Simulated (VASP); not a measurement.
# La5N: single point with PBE

La5N:

```xyz
6
Lattice="0.0000 4.9751 4.9751 4.9751 0.0000 4.9751 4.9751 4.9751 0.0000" Properties=species:S:1:pos:R:3 pbc="T T T"
La    6.2858    6.2858    6.2858
La    3.6643    3.6643    6.2858
La    3.6643    6.2858    3.6643
La    6.2858    3.6643    3.6643
La    2.4875    2.4875    2.4875
N     4.9751    4.9751    4.9751
```

The cell was generated, and may not be a known phase.

```yaml
Program: VASP 6.6.1
Task: single point
Functional: PBE
Potentials_or_basis: VASP PAW PBE potentials, release 64 (La, N)
Cutoff: 600 eV
k_mesh: 3 × 3 × 3
Occupations: gaussian, width 0.2 eV
Spin: no spin polarisation
```

* Pressure: 0.7 GPa
* Largest force: 0.058 eV/Å
* Band gap on the k mesh: zero (bands 30 and 31 overlap by 0.09 eV)

Forces in eV/Å, atoms in the order of the input:
```
La  -0.033 -0.033 -0.033
La   0.033  0.033 -0.033
La   0.033 -0.033  0.033
La  -0.033  0.033  0.033
La   0.000  0.000  0.000
N    0.000  0.000  0.000
```

Levels at points of the mesh, in eV from the Fermi level:
| k point | band 26 | band 27 | band 28 | band 29 | band 30 | band 31 | band 32 | band 33 |
| --- | --- | --- | --- | --- | --- | --- | --- | --- |
| (0.00, 0.00, 0.00) | -0.53 | -0.53 | -0.53 | -0.11 | -0.11 | -0.07 | 0.08 | 0.08 |

It took 2.4 min on 1 thread of Intel(R) Xeon(R) Processor (Emerald Rapids) (shared host), peak memory 0.44 GiB.

Caveat: the k points lie up to 0.36 Å⁻¹ apart; spin-orbit coupling is left out, which moves the levels of the heavy elements.
